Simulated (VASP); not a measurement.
# HgTe (Fm-3m) in VASP: notebook, part 3 of 3

VASP 6.6.1.

## 4. Relaxation of cell and atoms, r2SCAN

Input file POSCAR:

```
HgTe
1.0
    0.0000000000      3.1800000000      3.1800000000
    3.1800000000      0.0000000000      3.1800000000
    3.1800000000      3.1800000000      0.0000000000
Hg Te
1 1
Direct
    0.0000000000      0.0000000000      0.0000000000
    0.5000000000      0.5000000000      0.5000000000
```

Input file INCAR.step1:

```
ALGO = Normal ; EDIFF = 1E-4
ENCUT = 600 ; GGA = PE
ISMEAR = -1 ; LASPH = T
LCHARG = F ; LREAL = F
LWAVE = T ; NELM = 60
PREC = Accurate ; SIGMA = 0.1
```

Input file INCAR.step2:

```
ALGO = Normal ; EDIFF = 1E-7
EDIFFG = -0.01 ; ENCUT = 600
IBRION = 2 ; ISIF = 3
ISMEAR = -1 ; ISTART = 1
LASPH = T ; LCHARG = F
LMIXTAU = T ; LREAL = F
LWAVE = F ; METAGGA = R2SCAN
NELM = 60 ; NSW = 80
PREC = Accurate ; SIGMA = 0.1
```

Input file KPOINTS:

```
k-points
0
Gamma
  9 9 9
```

Potentials or basis: VASP PAW PBE potentials, release 64 (Hg, Te).

The run is started by

```sh
$ cat potpaw_PBE.64/Hg/POTCAR potpaw_PBE.64/Te/POTCAR > POTCAR
$ cp INCAR.step1 INCAR
$ mpirun -np 1 vasp_std > vasp.out
$ cp INCAR.step2 INCAR
$ mpirun -np 1 vasp_std > vasp.out
```

OUTCAR:

```text
EDIFF = 1E-7
   EDIFFG = -0.01
   ENCUT = 600
   IBRION = 2
   ISIF = 3
   ISMEAR = -1
   ISTART = 1
   LASPH = T
   LREAL = F
   METAGGA = R2SCAN
   NELM = 60
   NSW = 80
   PREC = Accurate

 ion  position               nearest neighbor table
   1  0.000  0.000  0.000-   2 3.18   2 3.18   2 3.18   2 3.18   2 3.18   2 3.18
   2  0.500  0.500  0.500-   1 3.18   1 3.18   1 3.18   1 3.18   1 3.18   1 3.18

  LATTYP: Found a face centered cubic cell.
 ALAT       =     6.3600000000

  Lattice vectors:

 A1 = (   0.0000000000,   3.1800000000,   3.1800000000)
 A2 = (   3.1800000000,   0.0000000000,   3.1800000000)
 A3 = (   3.1800000000,   3.1800000000,   0.0000000000)

Analysis of symmetry for initial positions (statically):
=====================================================================
 Subroutine PRICEL returns:
 Original cell was already a primitive cell.

 Routine SETGRP: Setting up the symmetry group for a
 face centered cubic supercell.

 Subroutine GETGRP returns: Found 48 space group operations
 (whereof 48 operations were pure point group operations)
 out of a pool of 48 trial point group operations.

The static configuration has the point symmetry O_h .

Analysis of symmetry for dynamics (positions and initial velocities):
=====================================================================
 Subroutine PRICEL returns:
 Original cell was already a primitive cell.

 Routine SETGRP: Setting up the symmetry group for a
 face centered cubic supercell.

 Subroutine GETGRP returns: Found 48 space group operations
 (whereof 48 operations were pure point group operations)
 out of a pool of 48 trial point group operations.

The dynamic configuration has the point symmetry O_h .

 Subroutine INISYM returns: Found 48 space group operations
 (whereof 48 operations are pure point group operations),
 and found     1 'primitive' translations

----------------------------------------------------------------------------------------

                                     Primitive cell

  volume of cell :      64.3149

  direct lattice vectors                    reciprocal lattice vectors
     0.000000000  3.180000000  3.180000000    -0.157232704  0.157232704  0.157232704
     3.180000000  0.000000000  3.180000000     0.157232704 -0.157232704  0.157232704
[... 101 lines left out ...]
   EFERMI_NEDOS =   21; number of points for ismear=-14 and -15
   IALGO  =     38    algorithm
   IMIX   =      4    mixing-type and parameters
     AMIX     =   0.40;   BMIX     =  1.00
     AMIX_MAG =   1.60;   BMIX_MAG =  1.00
  volume/ion in A,a.u.               =      32.16       217.01
  Fermi-wavevector in a.u.,A,eV,Ry     =   1.070850  2.023613 15.602062  1.146719
  Thomas-Fermi vector in A             =   2.206572
   LORBIT       =      0    0 simple, 1 ext, 2 COOP (PROOUT), +10 PAW based schemes
   METAGGA = R2SCAN    functional components
   LHFCALC =     F    Hartree Fock is set to
   AEXX    =    0.0000 exact exchange contribution
   IVDW    =     0    specifies the selected vdW correction
   LEPSILON=     F    determine dielectric tensor
   LRPA    =     F    only Hartree local field effects (RPA)
 conjugate gradient relaxation of ions
 non-spin polarized calculation
  energy-cutoff  :      600.00
  volume of cell :       64.31
 maximum number of plane-waves:      2168
   NGX = 17   NGY = 17   NGZ = 17

--------------------------------------- Ionic step        1  -------------------------------------------

 number of electron      17.9999998 magnetization

 Free energy of the ion-electron system (eV)
  ---------------------------------------------------
  ext. energy  EPLUGINS =         0.00000000
  ---------------------------------------------------
  free energy    TOTEN  =       -74.76271826 eV

  energy without entropy =      -74.72590461  energy(sigma->0) =      -74.74431144

 E-fermi :   2.8751     XC(G=0):  -9.7925

 val. band max:        2.8402049411   @ k =  -0.4444   0.1111   0.0000
 cond. band min:       2.8836301497   @ k =  -0.4444   0.3333   0.0000
 fundamental gap:      0.0434252086
 Fermi energy:         2.8751317372

 k-point     1 :       0.0000    0.0000    0.0000
  band No.  band energies     occupation
      1      -8.7572      2.00000
      2      -3.6948      2.00000
      3      -3.6948      2.00000
      4      -3.6415      2.00000
      5      -3.6415      2.00000
      6      -3.6415      2.00000
      7       1.7695      1.99997
      8       2.2910      1.99421
      9       2.2910      1.99421
     10       2.2910      1.99421
     11      10.8526      0.00000
     12      10.8526      0.00000
     13      10.8527      0.00000
[... 439 lines left out ...]
--------------------------------------- Ionic step        3  -------------------------------------------

 number of electron      17.9999998 magnetization

 Free energy of the ion-electron system (eV)
  ---------------------------------------------------
  ext. energy  EPLUGINS =         0.00000000
  ---------------------------------------------------
  free energy    TOTEN  =       -74.89019889 eV

  energy without entropy =      -74.86111046  energy(sigma->0) =      -74.87565468

 E-fermi :   4.2139     XC(G=0): -10.4283

 val. band max:        4.2006757176   @ k =  -0.4444   0.1111   0.0000
 cond. band min:       4.3368419302   @ k =  -0.2222   0.1111   0.0000
 fundamental gap:      0.1361662126
 Fermi energy:         4.2138796544

 k-point     1 :       0.0000    0.0000    0.0000
  band No.  band energies     occupation
      1      -8.2539      2.00000
      2      -2.7973      2.00000
      3      -2.7973      2.00000
      4      -2.7296      2.00000
      5      -2.7296      2.00000
      6      -2.7296      2.00000
      7       3.4312      1.99920
      8       3.4312      1.99920
      9       3.4312      1.99920
     10       3.5678      1.99688
     11      12.2911      0.00000
     12      12.2911      0.00000
     13      12.2911      0.00000
[... 397 lines left out ...]
  FREE ENERGIE OF THE ION-ELECTRON SYSTEM (eV)
  ---------------------------------------------------
  free  energy   TOTEN  =       -74.8901988899 eV

  energy  without entropy=      -74.8611104625  energy(sigma->0) =      -74.87565468

 reached required accuracy - stopping structural energy minimisation
```

OUTCAR.step1:

```text
EDIFF = 1E-4
   ENCUT = 600
   GGA = PE
   ISMEAR = -1
   LASPH = T
   LREAL = F
[... 602 lines left out ...]
 -----------------------------------------------------------------------------------
      0.00000      0.00000      0.00000         0.000000      0.000000      0.000000
      3.18000      3.18000      3.18000         0.000000      0.000000     -0.000000
 -----------------------------------------------------------------------------------
    total drift:                               -0.000000      0.000000      0.000000

  FREE ENERGIE OF THE ION-ELECTRON SYSTEM (eV)
  ---------------------------------------------------
  free  energy   TOTEN  =        -3.2981180680 eV

  energy  without entropy=       -3.2597931973  energy(sigma->0) =       -3.27895563
```

Run time: 2.6 min. Hardware: 1 thread of Intel Xeon 6975P-C (Granite Rapids), shared host; peak memory 0.24 GiB.

What came out:

```yaml
Free_energy: -74.8902 eV
Relaxed_volume: 28.37 Å³/atom
Relaxed_cell: a = 4.313 Å, b = 4.313 Å, c = 4.313 Å, α = 60.00°, β = 60.00°, γ = 60.00°
Space_group_after_relaxing_to_0.1_Å: Fm-3m (No. 225)
Energy_gained_by_relaxing: 63.7 meV/atom
Ionic_steps: 3
Pressure_after_relaxing: 0.0 GPa
Band_gap_on_the_k_mesh: zero (bands 9 and 10 overlap by 2.56 eV)
```

The path:
```tsv
step	energy change (eV)	largest force (eV/Å)	pressure (GPa)	volume (Å³)
1	0.0000	0.0000	-4.73	64.31
2	-0.1252	0.0000	0.86	55.88
3	-0.1275	0.0000	0.01	56.75
```

Final structure:
```cif
data_structure
_symmetry_space_group_name_H-M 'P 1'
_symmetry_Int_Tables_number 1
_cell_length_a 4.3134
_cell_length_b 4.3134
_cell_length_c 4.3134
_cell_angle_alpha 60.000
_cell_angle_beta 60.000
_cell_angle_gamma 60.000
_cell_volume 56.75
loop_
_atom_site_label
_atom_site_type_symbol
_atom_site_fract_x
_atom_site_fract_y
_atom_site_fract_z
_atom_site_occupancy
Hg1 Hg 0.00000 0.00000 0.00000 1
Te1 Te 0.50000 0.50000 0.50000 1
```

Levels at points of the mesh, in eV from the Fermi level:
```tsv
k point	band 5	band 6	band 7	band 8	band 9	band 10	band 11	band 12	band 13
(0.00, 0.00, 0.00)	-6.94	-6.94	-0.78	-0.78	-0.78	-0.65	8.08	8.08	8.08
```

Caveat: the PAW data sets were made with another functional, which shifts forces and pressure a little; spin-orbit coupling is left out, which moves the levels of the heavy elements.

## 5. Relaxation of the atoms, r2SCAN

This run uses another cell than the first one, of 26.60 Å³/atom.

Input file POSCAR:

```
HgTe
1.0
    0.0000000000      2.9851162000      2.9851162000
    2.9851162000      0.0000000000      2.9851162000
    2.9851162000      2.9851162000      0.0000000000
Hg Te
1 1
Direct
    0.0000000000      0.0000000000      0.0000000000
    0.5000000000      0.5000000000      0.5000000000
```

Input file INCAR.step1:

```
SYSTEM = HgTe
PREC     = Accurate       ! precision mode
ENCUT    = 520            ! plane-wave cutoff, eV
ISMEAR   = -1             ! smearing method
SIGMA    = 0.1            ! smearing width, eV
LREAL    = .False.        ! projectors in reciprocal space
LASPH    = .True.         ! aspherical terms in the spheres
NELM     = 60             ! most SCF steps
GGA      = PE             ! functional
ALGO     = Normal         ! electronic algorithm
EDIFF    = 1E-4           ! SCF threshold, eV
LWAVE    = .True.         ! write WAVECAR
LCHARG   = .False.        ! write CHGCAR
```

Input file INCAR.step2:

```
SYSTEM = HgTe
PREC     = Accurate       ! precision mode
ENCUT    = 520            ! plane-wave cutoff, eV
EDIFF    = 1E-6           ! SCF threshold, eV
ISMEAR   = -1             ! smearing method
SIGMA    = 0.1            ! smearing width, eV
LREAL    = .False.        ! projectors in reciprocal space
LASPH    = .True.         ! aspherical terms in the spheres
NELM     = 60             ! most SCF steps
ALGO     = Normal         ! electronic algorithm
ISIF     = 2              ! what is computed and relaxed
LWAVE    = .False.        ! write WAVECAR
LCHARG   = .False.        ! write CHGCAR
METAGGA  = R2SCAN         ! meta-GGA
LMIXTAU  = .True.       
IBRION   = 2              ! ionic algorithm
NSW      = 50             ! ionic steps
EDIFFG   = -0.01          ! ionic threshold
ISTART   = 1
```

Input file KPOINTS:

```
Automatic mesh
0
Gamma
  10 10 10
  0 0 0
```

The run is started by

```sh
$ cat potpaw_PBE.64/Hg/POTCAR potpaw_PBE.64/Te/POTCAR > POTCAR
$ cp INCAR.step1 INCAR
$ mpirun -np 1 vasp_std > vasp.out
$ cp INCAR.step2 INCAR
$ mpirun -np 1 vasp_std > vasp.out
```

Run time: 37 s. Hardware: 1 thread of Intel Xeon 6975P-C (Granite Rapids), shared host; peak memory 0.21 GiB.

The run converged. Its results:

- Free energy: -74.8466 eV
- Pressure after relaxing: 4.0 GPa
- Band gap on the k mesh: zero (bands 9 and 10 overlap by 2.97 eV)

Final structure:
```xyz
2
Lattice="0.0000 2.9851 2.9851 2.9851 0.0000 2.9851 2.9851 2.9851 0.0000" Properties=species:S:1:pos:R:3 pbc="T T T"
Hg    0.0000    0.0000    0.0000
Te    2.9851    2.9851    2.9851
```

Levels at points of the mesh, in eV from the Fermi level:
```
           k point  band 6  band 7  band 8  band 9  band 10  band 11  band 12  band 13
(0.00, 0.00, 0.00)   -7.18   -0.87   -0.87   -0.87    -0.32     8.13     8.13     8.13
(0.50, 0.00, 0.00)   -6.98   -5.99    0.33    0.33     3.01     4.18     4.18     4.32
(0.50, 0.50, 0.00)   -6.11   -4.83   -2.78   -2.63    -2.63     5.12    10.18    10.18
```

Caveat: the relaxation stopped at its first step, so nothing moved; the PAW data sets were made with another functional, which shifts forces and pressure a little; spin-orbit coupling is left out, which moves the levels of the heavy elements.

## 6. Overview

```csv
task,level,potentials or basis,cell,k mesh,cutoff (eV),gap on the mesh (eV),pressure (GPa),relaxed volume (Å³/atom)
relaxation of cell and atoms,PBEsol,"VASP PAW PBE potentials, release 64 (Hg, Te)","relaxed from a = 4.497 Å, angles 60.0°, 2 atoms",9 × 9 × 9,600,none,0.0,27.17
relaxation of cell and atoms,LDA,"VASP PAW LDA potentials, release 64 (Hg, Te)","relaxed from a = 4.497 Å, angles 60.0°, 2 atoms",9 × 9 × 9,600,none,0.0,26.44
relaxation of cell and atoms,r2SCAN,"VASP PAW PBE potentials, release 64 (Hg, Te)","relaxed from a = 4.497 Å, angles 60.0°, 2 atoms",9 × 9 × 9,600,none,0.0,28.37
relaxation of the atoms,r2SCAN,"VASP PAW PBE potentials, release 64 (Hg, Te)","atoms relaxed from a = 4.222 Å, angles 60.0°, 2 atoms",10 × 10 × 10,520,none,4.0,-
```

Alike in all rows: no spin polarisation; smearing fermi-dirac 0.1 eV.

Caveats: spin-orbit coupling is left out, which moves the levels of the heavy elements; the PAW data sets were made with another functional, which shifts forces and pressure a little (at least some runs); the volume moved by over 15 % at a fixed basis, so the end points are rough (at least some runs); the relaxation stopped at its first step, so nothing moved (at least some runs).

Total energies depend on the potentials used, so only differences within one code and one set of settings carry meaning.

The gap in the log of VASP goes by the Fermi energy; the results here count the filled bands.